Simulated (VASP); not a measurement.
Runs of VASP 6.6.1 on BP. The structure is that of space group I-4m2 (No. 119), or close to it. The cells are those of the table. 

| task | cell | cutoff (eV) | gap on the mesh (eV) | pressure (GPa) |
| --- | --- | --- | --- | --- |
| relaxation of the atoms | atoms relaxed from a = 3.025, b = 3.196 Å, angles 58.1, 63.8, 58.1°, 2 atoms | 450 | none | 24.0 |
| single point | a = 3.025, b = 3.196 Å, angles 58.1, 63.8, 58.1°, 2 atoms | 500 | none | (a) |
| single point | a = 3.376, b = 3.196 Å, angles 61.8, 56.5, 61.8°, 2 atoms | 500 | 0.49 | -14.3 |
| relaxation of the atoms | atoms relaxed from a = 3.081, b = 3.196 Å, angles 58.8, 62.5, 58.8°, 2 atoms | 450 | none | 14.8 |
| single point | a = 3.081, b = 3.196 Å, angles 58.8, 62.5, 58.8°, 2 atoms | 500 | none | 14.8 |

Alike in all rows: level PBEsol; potentials or basis VASP PAW PBE potentials, release 64 (B, P); no spin polarisation; k mesh 10 × 10 × 10; smearing gaussian 0.05 eV.

Q: Fill in the values left out.

A: (a) 23.9.

Caveats: the PAW data sets were made with another functional, which shifts forces and pressure a little; semilocal functionals underestimate gaps, and a narrow one can read as zero (at least some runs); the stress differs along the axes, from 15 to 42 GPa (at least some runs); the stress differs along the axes, from -33 to -5 GPa (at least some runs); the stress differs along the axes, from 9 to 27 GPa (at least some runs).

A k mesh can miss the band edges.

A gap of «none» marks levels without a gap at the run's occupations.

Wall-clock times with 2 atoms in the input: PBEsol relaxation (2 runs), 19 to 21 s each; PBEsol single point (3 runs), 22 to 45 s each. They ran on one MPI rank of Intel Xeon 8259CL. Launch command: `mpirun -np 1 vasp_std > vasp.out`. Each time covers all that its run computed. The hosts were shared with other jobs.
